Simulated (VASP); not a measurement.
# Rb3Sn8HSe2 (P1) in VASP: single point with PBE

Aim: the single point of Rb3Sn8HSe2 with PBE.

Program: VASP 6.6.1. These are calculated values, not measurements. Logs are shortened: lines on timing, memory, paths and dates and some standing lists are left out, and cuts for length are marked.

### 1 The cell of the first run

The typed cell holds 14 atoms: a = 7.200 Å, b = 7.200 Å, c = 9.637 Å, α = 70.76°, β = 70.76°, γ = 60.75°.

### 2 Single point, PBE

INCAR

```
SYSTEM = Rb3Sn8HSe2
PREC = Accurate
ENCUT = 520
EDIFF = 1E-6
ISMEAR = -1
SIGMA = 0.05
LREAL = .FALSE.
LASPH = .TRUE.
NELM = 60
ALGO = Normal
ISIF = 2
LWAVE = .FALSE.
LCHARG = .FALSE.
GGA = PE
NBANDS = 89
```

KPOINTS

```
Automatic mesh
0
G
  3 3 2
  0 0 0
```

POSCAR

```
Rb3Sn8HSe2
1.0
    6.2115290000      3.6404210000      0.0000000000
    6.2115290000     -3.6404210000      0.0000000000
    3.6800140000      0.0000000000     -8.9063200000
Rb Se Sn H
3 2 8 1
Direct
    0.0062143298      0.0024194390      0.0044472914
    0.1883785856      0.1947069745      0.3936327237
    0.7964788270      0.8048564295      0.6071975855
    0.4253016518      0.4250541530      0.7648746059
    0.5803221965      0.5692817152      0.2315132400
    0.7008913542      0.2625549640      0.3147034915
    0.7438643912      0.3044355449      0.6877206298
    0.2946398579      0.7444831590      0.6842895831
    0.2596445373      0.7011440232      0.3125903853
    0.3868604755      0.3883342061      0.9864065068
    0.6129744067      0.6098505922      0.0106111166
    0.2793056782      0.2741406162      0.7401502529
    0.7249055137      0.7175058201      0.2629093722
    0.5769205801      0.3316203799      0.1129554069
```

Potentials or basis: VASP PAW PBE potentials, release 64 (Rb_sv, Se, Sn_d, H).

The run is started by

```console
> cat potpaw_PBE.64/Rb_sv/POTCAR potpaw_PBE.64/Se/POTCAR potpaw_PBE.64/Sn_d/POTCAR potpaw_PBE.64/H/POTCAR > POTCAR
> mpirun -np 1 vasp_std > vasp.out
```

OUTCAR:

```text
SYSTEM = Rb3Sn8HSe2
   PREC = Accurate
   ENCUT = 520
   EDIFF = 1E-6
   ISMEAR = -1
   LREAL = .FALSE.
   LASPH = .TRUE.
   NELM = 60
   ISIF = 2
   GGA = PE

 ion  position               nearest neighbor table
   1  0.006  0.002  0.004-  14 2.93  12 3.37  13 3.45   9 3.51   6 3.55   7 3.61   8 3.61  11 3.88
                            11 3.89  10 3.93  10 3.96  10 4.70   2 5.11   3 5.33   3 5.38   2 5.44
   2  0.188  0.195  0.394-   7 3.45   8 3.46   6 3.60   9 3.64   9 3.72  10 3.75   6 3.76  13 3.78
                            12 3.87  13 3.87   3 4.49   3 4.63   3 4.64   1 5.11   1 5.44   1 5.57
   3  0.796  0.805  0.607-   6 3.50   9 3.53   7 3.61   8 3.65   8 3.69  11 3.70   7 3.74  12 3.79
                            13 3.81  12 3.88   2 4.49   2 4.63   2 4.64   1 5.33   1 5.38   1 5.51
   4  0.425  0.425  0.765-  12 1.95   7 1.98   8 1.99  10 2.00
   5  0.580  0.569  0.232-   6 1.92  13 1.95  11 2.00   9 2.00
   6  0.701  0.263  0.315-   5 1.92  14 2.21  11 3.18   9 3.20  13 3.23   3 3.50   1 3.55   2 3.60
                             2 3.76
   7  0.744  0.304  0.688-   4 1.98  10 3.16   8 3.24  12 3.32   2 3.45   1 3.61   3 3.61   3 3.74
[... 11 lines left out ...]
  13  0.725  0.718  0.263-   5 1.95  11 3.21   6 3.23   9 3.28   1 3.45   2 3.78   3 3.81   2 3.87

  14  0.577  0.332  0.113-  10 1.94  11 2.02   6 2.21   1 2.93

  LATTYP: Found a base centered monoclinic cell.
 ALAT       =    12.4230580000
 B/A-ratio  =     0.5860748618
 C/A-ratio  =     0.7757068201
 COS(beta)  =    -0.3818768647

  Lattice vectors:

 A1 = (  -6.2115290000,  -3.6404210000,   0.0000000000)
 A2 = (  -6.2115290000,   3.6404210000,   0.0000000000)
 A3 = (   3.6800140000,   0.0000000000,  -8.9063200000)

Analysis of symmetry for initial positions (statically):
=====================================================================
 Subroutine PRICEL returns:
 Original cell was already a primitive cell.

 Routine SETGRP: Setting up the symmetry group for a
 base centered monoclinic supercell.

 Subroutine GETGRP returns: Found  1 space group operations
 (whereof  1 operations were pure point group operations)
 out of a pool of  4 trial point group operations.

The static configuration has the point symmetry C_1 .

Analysis of symmetry for dynamics (positions and initial velocities):
=====================================================================
 Subroutine PRICEL returns:
 Original cell was already a primitive cell.

 Routine SETGRP: Setting up the symmetry group for a
 base centered monoclinic supercell.

 Subroutine GETGRP returns: Found  1 space group operations
 (whereof  1 operations were pure point group operations)
 out of a pool of  4 trial point group operations.

The dynamic configuration has the point symmetry C_1 .

 Subroutine INISYM returns: Found  1 space group operations
 (whereof  1 operations are pure point group operations),
 and found     1 'primitive' translations

----------------------------------------------------------------------------------------

                                     Primitive cell

  volume of cell :     402.7898

  direct lattice vectors                    reciprocal lattice vectors
     6.211529000  3.640421000  0.000000000     0.080495479  0.137346752  0.033260032
     6.211529000 -3.640421000  0.000000000     0.080495479 -0.137346752  0.033260032
     3.680014000  0.000000000 -8.906320000     0.000000000  0.000000000 -0.112279819

  length of vectors
     7.199705381  7.199705381  9.636650818     0.162634197  0.162634197  0.112279819

  position of ions in fractional coordinates (direct lattice)
     0.006214330  0.002419439  0.004447291
     0.188378586  0.194706975  0.393632724
     0.796478827  0.804856429  0.607197586
     0.425301652  0.425054153  0.764874606
     0.580322196  0.569281715  0.231513240
     0.700891354  0.262554964  0.314703491
     0.743864391  0.304435545  0.687720630
     0.294639858  0.744483159  0.684289583
     0.259644537  0.701144023  0.312590385
     0.386860476  0.388334206  0.986406507
     0.612974407  0.609850592  0.010611117
     0.279305678  0.274140616  0.740150253
     0.724905514  0.717505820  0.262909372
     0.576920580  0.331620380  0.112955407

[... 29 lines left out ...]
     0.026831826 -0.045782251  0.011086677     0.000000000  0.333333333  0.000000000
     0.000000000  0.000000000 -0.056139910     0.000000000  0.000000000  0.500000000

  Length of vectors
     0.054211399  0.054211399  0.056139910

  Shift w.r.t. Gamma in fractional coordinates (k-lattice)
     0.000000000  0.000000000  0.000000000

 Subroutine IBZKPT returns following result:
 ===========================================

 Found     10 irreducible k-points:

 Following reciprocal coordinates:
            Coordinates               Weight
  0.000000  0.000000  0.000000      1.000000
  0.333333  0.000000  0.000000      2.000000
  0.000000 -0.333333  0.000000      2.000000
  0.333333  0.333333  0.000000      2.000000
 -0.333333  0.333333  0.000000      2.000000
  0.000000  0.000000  0.500000      1.000000
  0.333333  0.000000  0.500000      2.000000
  0.000000 -0.333333  0.500000      2.000000
  0.333333  0.333333  0.500000      2.000000
 -0.333333  0.333333  0.500000      2.000000
   k-points           NKPTS =     10   k-points in BZ     NKDIM =     10   number of bands    NBANDS=     89
   number of dos      NEDOS =    301   number of ions     NIONS =     14
   total plane-waves  NPLWV = 209952
   dimension x,y,z NGX =    54 NGY =   54 NGZ =   72
   dimension x,y,z NGXF=   108 NGYF=  108 NGZF=  144
   ions per type =               3   2   8   1
   NGX,Y,Z   is equivalent  to a cutoff of  12.47, 12.47, 12.42 a.u.
   NGXF,Y,Z  is equivalent  to a cutoff of  24.94, 24.94, 24.84 a.u.
 SYSTEM =  Rb3Sn8HSe2
   PREC   = accura    normal or accurate (medium, high low for compatibility)
   ISTART =      0    job   : 0-new  1-cont  2-samecut
   ICHARG =      2    charge: 1-file 2-atom 10-const
   ISPIN  =      1    spin polarized calculation?
   LNONCOLLINEAR =      F non collinear calculations
   LSORBIT =      F    spin-orbit coupling
   LASPH  =      T    aspherical Exc in radial PAW
   ENCUT  =  520.0 eV  38.22 Ry    6.18 a.u.  13.39 13.39 17.92*2*pi/ulx,y,z
   NELM   =     60;   NELMIN=  2; NELMDL= -5     # of ELM steps
   EDIFF  = 0.1E-05   stopping-criterion for ELM
   LREAL  =      F    real-space projection
   EDIFFG = 0.1E-04   stopping-criterion for IOM
   NSW    =      0    number of steps for IOM
   IBRION =     -1    ionic relax: 0-MD 1-quasi-New 2-CG
   NFREE  =      0    steps in history (QN), initial steepest desc. (CG)
   ISIF   =      2    stress and relaxation
   ISYM   =      2    0-nonsym 1-usesym 2-fastsym
   POTIM  = 0.5000    time-step for ionic-motion
   TEBEG  =    0.0;   TEEND  =   0.0 temperature during run
   PSTRESS=    0.0 pullay stress
   NELECT =     152.0000    total number of electrons
   NUPDOWN=      -1.0000    fix difference up-down
   EMIN   =  10.00;   EMAX   =-10.00  energy-range for DOS
   EFERMI =   0.00;   METHOD = LEGACY
   ISMEAR =    -1;   SIGMA  =   0.05  broadening in eV -4-tet -1-fermi 0-gaus
   EFERMI_NEDOS =   21; number of points for ismear=-14 and -15
   IALGO  =     38    algorithm
   IMIX   =      4    mixing-type and parameters
     AMIX     =   0.40;   BMIX     =  1.00
     AMIX_MAG =   1.60;   BMIX_MAG =  1.00
  volume/ion in A,a.u.               =      28.77       194.15
  Fermi-wavevector in a.u.,A,eV,Ry     =   1.183032  2.235607 19.042239  1.399565
  Thomas-Fermi vector in A             =   2.319275
   LORBIT       =      0    0 simple, 1 ext, 2 COOP (PROOUT), +10 PAW based schemes
   GGA     = PE    functional components
   LHFCALC =     F    Hartree Fock is set to
   AEXX    =    0.0000 exact exchange contribution
   IVDW    =     0    specifies the selected vdW correction
   LEPSILON=     F    determine dielectric tensor
   LRPA    =     F    only Hartree local field effects (RPA)
 non-spin polarized calculation
  energy-cutoff  :      520.00
  volume of cell :      402.79
 maximum number of plane-waves:     10871
 NGX is ok and might be reduce to    54

 number of electron     152.0000002 magnetization

 Free energy of the ion-electron system (eV)
  ---------------------------------------------------
  ext. energy  EPLUGINS =         0.00000000
  ---------------------------------------------------
  free energy    TOTEN  =        -4.24209164 eV

  energy without entropy =       -4.19245445  energy(sigma->0) =       -4.21727304

 E-fermi :   5.1922     XC(G=0):  -9.0362

 val. band max:        5.1093510260   @ k =  -0.3333   0.3333   0.5000
 cond. band min:       5.1999529724   @ k =  -0.3333   0.3333   0.0000
 fundamental gap:      0.0906019464
 Fermi energy:         5.1922081875

 k-point     1 :       0.0000    0.0000    0.0000
  band No.  band energies     occupation
      1     -22.0822      2.00000
      2     -22.0644      2.00000
      3     -21.9995      2.00000
      4     -19.0814      2.00000
      5     -18.8326      2.00000
      6     -17.6956      2.00000
[... 899 lines left out ...]
     87       8.6442      0.00000
     88       9.2917      0.00000
 [bands above 88 left out]

------------------------ aborting loop because EDIFF is reached ----------------------------------------

  FORCE on cell =-STRESS in cart. coord.  units (eV):
  Direction    XX          YY          ZZ          XY          YZ          ZX
  --------------------------------------------------------------------------------------
  -------------------------------------------------------------------------------------
  Total      125.9055998    108.7313342     97.2426092     -3.1292188     -4.8821950      2.4194990
  in kB      500.8148638    432.5007658    386.8020498    -12.4470977    -19.4199132      9.6240442
  external PRESSURE =     440.0392265 kB  Pullay stress =       0.0000000 kB

 VOLUME and BASIS-vectors are now :
 -----------------------------------------------------------------------------
  energy-cutoff  :      520.00
  volume of cell :      402.79
      direct lattice vectors                 reciprocal lattice vectors
     6.211529000  3.640421000  0.000000000     0.080495479  0.137346752  0.033260032
     6.211529000 -3.640421000  0.000000000     0.080495479 -0.137346752  0.033260032
     3.680014000  0.000000000 -8.906320000     0.000000000  0.000000000 -0.112279819

 POSITION                                       TOTAL-FORCE (eV/Angst)
 -----------------------------------------------------------------------------------
      0.06999      0.01382     -0.03961        -0.145313     -0.069342      0.017709
      3.82812     -0.02304     -3.50582         0.271408      0.073838      0.216348
     12.18124     -0.03050     -5.40790         0.052239      0.034792     -0.089206
      8.09676      0.00090     -6.81222         1.328014     -0.638704      1.677632
      7.99277      0.04019     -2.06193         1.020314     -4.139139      1.201910
      7.14259      1.59573     -2.80285       -10.214547     18.615686     -9.298560
      9.04237      1.59971     -6.12506         8.484449     14.826267      6.761561
      8.97274     -1.63762     -6.09450         7.399613    -14.288956      6.652456
      7.11830     -1.60724     -2.78403        -7.223392    -13.905652     -6.609141
      8.44513     -0.00536     -8.78525         0.455582     -0.863512    -17.270029
      7.63466      0.01137     -0.09451        -1.063949     -0.399994     17.771017
      6.16151      0.01880     -6.59202       -20.437657      0.171296      2.820505
      9.92709      0.02694     -2.34155        20.190476     -0.420400     -3.337579
      6.05911      0.89300     -1.00602        -0.117236      1.003821     -0.514623
 -----------------------------------------------------------------------------------
    total drift:                                0.000445     -0.000697     -0.000667

  FREE ENERGIE OF THE ION-ELECTRON SYSTEM (eV)
  ---------------------------------------------------
  free  energy   TOTEN  =        -4.2420916394 eV

  energy  without entropy=       -4.1924544483  energy(sigma->0) =       -4.21727304
```

Run time: 10 min. Hardware: 1 thread of Intel Xeon (Emerald Rapids), shared host; peak memory 0.68 GiB.

What came out:

| Quantity | Value |
| --- | --- |
| Free energy | -4.2421 eV |
| Pressure | 44.0 GPa |
| Largest force | 23.181 eV/Å |
| Band gap on the k mesh | zero (bands 76 and 77 overlap by 0.17 eV) |

Forces on the atoms (eV/Å):
```
Rb   -0.145  -0.069   0.018
Rb    0.271   0.074   0.216
Rb    0.052   0.035  -0.089
Se    1.328  -0.639   1.678
Se    1.020  -4.139   1.202
Sn  -10.215  18.616  -9.299
Sn    8.484  14.826   6.762
Sn    7.400 -14.289   6.652
Sn   -7.223 -13.906  -6.609
Sn    0.456  -0.864 -17.270
Sn   -1.064  -0.400  17.771
Sn  -20.438   0.171   2.821
Sn   20.190  -0.420  -3.338
H    -0.117   1.004  -0.515
```

Levels at points of the mesh, in eV from the Fermi level:
| k point | band 73 | band 74 | band 75 | band 76 | band 77 | band 78 | band 79 | band 80 |
| --- | --- | --- | --- | --- | --- | --- | --- | --- |
| (0.00, 0.00, 0.00) | -0.79 | -0.38 | -0.21 | 0.17 | 0.65 | 1.03 | 1.19 | 1.47 |
| (0.00, 0.00, 0.50) | -0.86 | -0.51 | -0.33 | 0.13 | 0.65 | 0.68 | 1.28 | 1.33 |

Caveat: the stress differs along the axes, from 39 to 50 GPa; spin-orbit coupling is left out, which moves the levels of the heavy elements; forces of over 1 eV/Å act on the atoms, so gaps and moduli don't describe the material at rest.

The gap in the log of VASP goes by the Fermi energy; the results here count the filled bands.